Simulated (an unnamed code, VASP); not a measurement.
# AlP in VASP and in the unnamed code

File INCAR:

```
ALGO     = Normal         # electronic algorithm
EDIFF    = 1E-6           # SCF threshold, eV
ENCUT    = 500            # plane-wave cutoff, eV
GGA      = PS             # functional
GGA_COMPAT= F            
ISIF     = 2              # what is computed and relaxed
ISMEAR   = -1             # smearing method
LASPH    = T              # aspherical terms in the spheres
LCHARG   = F              # write CHGCAR
LREAL    = F              # projectors in reciprocal space
LWAVE    = F              # write WAVECAR
NBANDS   = 11             # bands
NELM     = 120            # most SCF steps
PREC     = Accurate       # precision mode
SIGMA    = 0.05           # smearing width, eV
```

File KPOINTS:

```
k-points
0
Gamma
  8 8 8
```

POSCAR

```
AlP
1.0
    0.0000000000      2.6698619393      2.6698619393
    2.6698619393      0.0000000000      2.6698619393
    2.6698619393      2.6698619393      0.0000000000
P Al
1 1
Direct
    0.7500000000      0.7500000000      0.7500000000
    0.0000000000      0.0000000000      0.0000000000
```

The input input.yaml:

```yaml
crystal:
  lattice:
    - [0.0, 2.6698619393, 2.6698619393]
    - [2.6698619393, 0.0, 2.6698619393]
    - [2.6698619393, 2.6698619393, 0.0]
  atoms:
    - { symbol: P, position: [0.75, 0.75, 0.75] }
    - { symbol: Al, position: [0.0, 0.0, 0.0] }
kpoints:
  mp_grid: { grid: [8, 8, 8] }
scf:
  occupations: { method: fermi_dirac, width: 0.05 }
hamiltonian:
  xc: pbesol
  pseudopotentials: { kind: all_electron, lapw: { basis_error: 0.001 } }
output:
  forces: true
  stress: true
  eigenvalues: true
```

Change from the starting cell: volume scaled by 0.94.

Alike in both runs: task single point; functional PBEsol; k mesh 8 × 8 × 8; occupations fermi-dirac, width 0.05 eV; no spin polarisation.

|  | VASP | unnamed code |
| --- | --- | --- |
| version | VASP 6.6.1 | unnamed code |
| potentials or method | VASP PAW PBE potentials, release 64 (P, Al), cutoff 500 eV | all-electron LAPW, scalar-relativistic |

```csv
,VASP,unnamed code,unnamed code less VASP
gap on the k mesh at the Fermi level (eV),1.30,1.30,+0.004
least direct gap on the mesh (eV),3.56,3.57,+0.004
pressure (GPa),7.4,7.2,-0.14
```

VASP's potentials were made for PBE, not for PBEsol. The unnamed code ran all-electron here, and VASP with PAW potentials.

Run times:

- unnamed code: 5.5 s of wall time on 1 thread of an Arm Neoverse V1, started by `dft run input.yaml --threads 1 --pin off --max-ram 3072MiB --backend cpu --events-out ev --progress --plain --runs-dir out`.

Each time is that of a single run on a host shared with other jobs, which can slow it. A run may also have computed things that aren't shown. The unnamed code was a development build. These times show the scale of the cost.
